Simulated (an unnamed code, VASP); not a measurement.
**BaTiO3 in VASP and in the unnamed code**

The input INCAR:

```
ALGO = Normal
EDIFF = 1E-8
ENCUT = 520
GGA = PS
ISIF = 2
ISMEAR = -1
LASPH = True
LCHARG = False
LEFG = True
LREAL = False
LWAVE = False
NBANDS = 28
NELM = 80
PREC = Accurate
SIGMA = 0.02
```

File KPOINTS:

```
k-points
0
Gamma
  8 8 8
```

Contents of POSCAR:

```
BaTiO3
1.0
    2.8276671207      1.6325543733      2.3177320127
   -2.8276671207      1.6325543733      2.3177320127
    0.0000000000     -3.2651087466      2.3177320127
Ba Ti O
1 1 3
Direct
   -0.0019543295     -0.0019543295     -0.0019543295
    0.4863644942      0.4863644942      0.4863644942
    0.5100996181      0.5100996181      0.0166905991
    0.0166905991      0.5100996181      0.5100996181
    0.5100996181      0.0166905991      0.5100996181
```

Input for the unnamed code:

```yaml
crystal:
  lattice:
    - [2.8276671207, 1.6325543733, 2.3177320127]
    - [-2.8276671207, 1.6325543733, 2.3177320127]
    - [0.0, -3.2651087466, 2.3177320127]
  atoms:
    - { symbol: Ba, position: [-0.0019543295, -0.0019543295, -0.0019543295] }
    - { symbol: Ti, position: [0.4863644942, 0.4863644942, 0.4863644942] }
    - { symbol: O, position: [0.5100996181, 0.5100996181, 0.0166905991] }
    - { symbol: O, position: [0.0166905991, 0.5100996181, 0.5100996181] }
    - { symbol: O, position: [0.5100996181, 0.0166905991, 0.5100996181] }
kpoints:
  mp_grid: { grid: [8, 8, 8] }
scf:
  occupations: { method: fermi_dirac, width: 0.02 }
hamiltonian:
  xc: pbesol
  pseudopotentials: { kind: paw }
output:
  forces: true
  stress: true
  populations: true
  efg:
    quadrupole_moments_barn: { Ba: 0.236, Ti: 0.247, O: -0.02558 }
    contact_densities: true
  write_density: true
  write_potential: true
  elf: true
  volumetric_format: npy
```

Alike in both runs: task electric field gradients; functional PBEsol; k mesh 8 × 8 × 8; occupations fermi-dirac, width 0.02 eV; no spin polarisation.

|  | VASP | unnamed code |
| --- | --- | --- |
| version | VASP 6.6.1 | unnamed code |
| potentials or method | VASP PAW PBE potentials, release 64 (Ba_sv, Ti_sv, O) | plane-wave PAW, scalar-relativistic |
| plane-wave cutoff (eV) | 520 | 420 |
| valence electrons in the cell | 40 | 40 |

The unnamed code gave:

```
gap on the k mesh at the Fermi level (eV)            : 2.32
pressure (GPa)                                       : -1.8
rms of the force components (eV/Å)                   : 0.030
size of Vzz on the site where it differs most (V/Å²) : 20.3
```

Task: What did VASP give for the same quantities?

Result: gap on the k mesh at the Fermi level (eV): 2.27; pressure (GPa): 0.1; rms of the force components (eV/Å): 0.014; size of Vzz on the site where it differs most (V/Å²): 19.3.

VASP's potentials were made for PBE, not for PBEsol. Atom by atom the forces differ by 0.024 eV/Å (rms over components). With one functional, cell and mesh, what is left measures potentials, basis and numerics.

Neither program's run includes spin-orbit coupling.

How long it took:

- unnamed code: 15 s of wall time on 1 thread of an Intel Xeon Platinum 8488C (Sapphire Rapids), started by `dft run input.yaml --threads 1 --pin off --max-ram 3072MiB --backend cpu --events-out ev --progress --plain --runs-dir out`.

Each time is that of a single run on a host shared with other jobs, which can slow it. A time includes anything else that the run computed. The unnamed code was a development build. These times show the scale of the cost.
